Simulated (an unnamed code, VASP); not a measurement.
**AlGa3N4: VASP beside the unnamed code**

Contents of INCAR:

```
ALGO = Normal ; EDIFF = 1E-7
ENCUT = 520 ; GGA = CA
ISIF = 2 ; ISMEAR = 0
LASPH = T ; LCHARG = T
LELF = T ; LREAL = F
LVHAR = T ; LWAVE = F
NBANDS = 41 ; NELM = 80
PREC = Accurate ; SIGMA = 0.05
```

The input KPOINTS:

```
k-points
0
Gamma
  6 6 6
```

POSCAR

```
AlGa3N4
1.0
    4.4716853600      0.0000000000      0.0000000000
    0.0000000000      4.4716853600      0.0000000000
    0.0000000000      0.0000000000      4.4716853600
Al Ga N
1 3 4
Direct
   -0.0370343875      0.1663740490      0.0183393141
    0.4346025806      0.4878761447      0.0153813076
    0.5165350064     -0.0823061781      0.5298763297
   -0.0291301153      0.4382668724      0.4693746731
    0.7289580708      0.7780205610      0.1839229754
    0.7291217818      0.2370903924      0.7808461271
    0.3322011657      0.7763410745      0.7087317008
    0.3247458975      0.1983370840      0.2935275723
```

Input for the unnamed code:

```yaml
crystal:
  lattice:
    - [4.47168536, 0.0, 0.0]
    - [0.0, 4.47168536, 0.0]
    - [0.0, 0.0, 4.47168536]
  atoms:
    - { symbol: Al, position: [-0.0370343875, 0.166374049, 0.0183393141] }
    - { symbol: Ga, position: [0.4346025806, 0.4878761447, 0.0153813076] }
    - { symbol: Ga, position: [0.5165350064, -0.0823061781, 0.5298763297] }
    - { symbol: Ga, position: [-0.0291301153, 0.4382668724, 0.4693746731] }
    - { symbol: "N", position: [0.7289580708, 0.778020561, 0.1839229754] }
    - { symbol: "N", position: [0.7291217818, 0.2370903924, 0.7808461271] }
    - { symbol: "N", position: [0.3322011657, 0.7763410745, 0.7087317008] }
    - { symbol: "N", position: [0.3247458975, 0.198337084, 0.2935275723] }
basis:
  ecutwfc: 420
kpoints:
  mp_grid: { grid: [6, 6, 6] }
hamiltonian:
  xc: lda
scf:
  occupations: { method: gaussian, width: 0.05 }
output:
  forces: true
  stress: true
  eigenvalues: true
```

Change from the starting cell: all atoms moved at random (sigma 0.22 Å a component).

Alike in both runs: task single point; functional LDA; k mesh 6 × 6 × 6; occupations gaussian, width 0.05 eV; no spin polarisation.

|  | VASP | unnamed code |
| --- | --- | --- |
| version | VASP 6.6.1 | unnamed code |
| potentials or method | VASP PAW LDA potentials, release 64 (Al, Ga_d, N) | scalar-relativistic, plane waves, PAW |
| plane-wave cutoff (eV) | 520 | 420 |
| valence electrons in the cell | 62 | 62 |

The unnamed code gave:

| Item | Value |
| --- | --- |
| gap on the k mesh at the Fermi level (eV) | 0.23 |
| least direct gap on the mesh (eV) | 0.63 |
| rms of the force components (eV/Å) | 12.894 |

**Question.** Which values does VASP return?

**Answer.** gap on the k mesh at the Fermi level (eV): 0.22; least direct gap on the mesh (eV): 0.63; rms of the force components (eV/Å): 13.043.

LDA's correlation is that of Perdew and Zunger in VASP and of Perdew and Wang (1992) in the unnamed code. Atom by atom the forces differ by 0.155 eV/Å (rms over components).

Time and hardware:

- unnamed code: 34 s of wall time on 2 threads of an AMD EPYC 7R43 (Zen 3), started by `dft run input.yaml --threads 2 --pin off --max-ram 5120MiB --backend cpu --events-out ev --progress --plain --runs-dir out`.

Each run was timed once on a host shared with other jobs, which can slow it. A time includes anything else that the run computed. The unnamed code was a development build. These times show the scale of the cost.
